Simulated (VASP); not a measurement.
TePb (NiAs type): single point with PBE

TePb (NiAs type):

```xyz
4
Lattice="4.2436 0.0000 0.0000 -2.1218 3.6751 0.0000 0.0000 0.0000 7.8454" Properties=species:S:1:pos:R:3 pbc="T T T"
Pb    0.0000    0.0000    0.0000
Pb    0.0000    0.0000    3.9227
Te    0.0000    2.4500    1.9613
Te    2.1218    1.2250    5.8840
```

```json
{
  "Program": "VASP 6.6.1",
  "Task": "single point",
  "Functional": "PBE",
  "Potentials or basis": "VASP PAW PBE potentials, release 64 (Pb_d, Te)",
  "Cutoff": "520 eV",
  "k mesh": "9 × 9 × 5",
  "Occupations": "fermi-dirac, width 0.1 eV",
  "Spin": "no spin polarisation"
}
```

The pressure is 8.2 GPa and the band gap on the k mesh is zero (bands 20 and 21 overlap by 0.44 eV).

Levels at points of the mesh, in eV from the Fermi level:
```tsv
k point	band 16	band 17	band 18	band 19	band 20	band 21	band 22	band 23	band 24	band 25
(0.00, 0.00, 0.00)	-1.71	-1.71	-1.08	-1.08	0.54	0.64	2.29	2.29	2.56	2.56
```

It took 110 s on 1 thread of Intel(R) Xeon(R) Platinum 8259CL CPU @ 2.50GHz (Skylake/Cascade Lake) (shared host), peak memory 0.3 GiB.

Caveat: the cell stands under pressure; semilocal functionals underestimate gaps, and a narrow one can read as zero; spin-orbit coupling is left out, which moves the levels of the heavy elements.
